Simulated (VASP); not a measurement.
MoH3: relaxation of cell and atoms with PBE

The system is MoH3.

```xyz
4
Lattice="2.7767 0.0000 0.0000 0.0000 2.7767 0.0000 0.0000 0.0000 6.4958" Properties=species:S:1:pos:R:3 pbc="T T T"
H     1.3884    1.3884    0.9189
H     1.3884    1.3884    5.5769
H     0.0000    0.0000    3.2479
Mo    1.3884    1.3884    3.2479
```

The cell was generated, and may not be a known phase.

| Property | Result |
| --- | --- |
| Program | VASP 6.6.1 |
| Task | relaxation of cell and atoms |
| Functional | PBE |
| Potentials or basis | VASP PAW PBE potentials, release 64 (H, Mo_sv) |
| Cutoff | 500 eV |
| k mesh | 5 × 5 × 2 |
| Occupations | gaussian, width 0.15 eV |
| Spin | no spin polarisation |
| Dipole correction | no |
| Further INCAR settings | ALGO = Normal; EDIFF = 1e-07; IBRION = 2; EDIFFG = -0.08; NSW = 36; ISIF = 3 |

```
Relaxed volume                        : 8.51 Å³/atom
Relaxed cell                          : a = 2.707 Å, b = 2.707 Å, c = 4.647 Å, α = 90.00°, β = 90.00°, γ = 90.00°
Space group after relaxing (to 0.1 Å) : P4/mmm (No. 123)
Energy gained by relaxing             : 610.2 meV/atom
Ionic steps                           : 14
Pressure after relaxing               : 0.9 GPa
Largest force after relaxing          : 0.039 eV/Å
Band gap on the k mesh                : zero (an odd number of electrons rules out a gap without spin polarisation)
```

Forces on the atoms (eV/Å):
```
H    0.000  0.000 -0.039
H    0.000  0.000  0.039
H    0.000  0.000  0.000
Mo   0.000  0.000  0.000
```

The path:
```
step  energy change (eV)  largest force (eV/Å)  pressure (GPa)  volume (Å³)
   1              0.0000                0.5750          -15.19        50.08
   2             -1.3098                0.0499           -9.37        41.78
   3             -1.6860                0.9046           -1.76        37.74
   4             -1.7185                1.5844            3.23        36.02
   5             -1.7200                1.3801            1.74        36.48
   6             -1.9791                1.5989           -1.12        35.98
   7             -2.2031                1.2578            0.69        34.16
   8             -2.1990                1.6946           -2.32        35.32
   9             -2.3309                1.1478           -2.09        34.76
  10             -2.3318                0.6166           -1.45        34.55
  11             -2.3360                0.8657           -1.71        34.64
  12             -2.1303                4.1037            4.92        33.67
  13             -2.3834                0.3162           -0.40        34.29
  14             -2.4409                0.0391            0.90        34.05
```

Final structure:
```
CELL_PARAMETERS angstrom
2.70696 0.00000 0.00000
0.00000 2.70696 0.00000
0.00000 0.00000 4.64726
ATOMIC_POSITIONS crystal
H 0.50000 0.50000 0.09730
H 0.50000 0.50000 0.90270
H 0.00000 0.00000 0.50000
Mo 0.50000 0.50000 0.50000
```

Levels at points of the mesh, in eV from the Fermi level:
```
           k point  band 5  band 6  band 7  band 8  band 9  band 10  band 11  band 12
(0.00, 0.00, 0.00)   -9.64   -8.04   -3.64    0.35    1.71     1.71     2.85     3.66
(0.00, 0.00, 0.50)   -8.90   -7.91   -3.63   -2.87    1.64     1.64     2.85     5.50
```

Wall time 2.5 min on 1 thread of Intel Xeon 8481C, with other jobs on the host, peak memory 0.16 GiB.

Caveat: the k points lie up to 0.68 Å⁻¹ apart in the final cell, too coarse for converged energies and pressures of a metal; the volume moved by over 15 % at a fixed basis, so the end points are rough; an odd number of electrons without spin polarisation forces a metal; a magnetic or distorted state may lie lower; the relaxation stopped at a loose force limit of 0.08 eV/Å, so its end isn't a converged minimum.
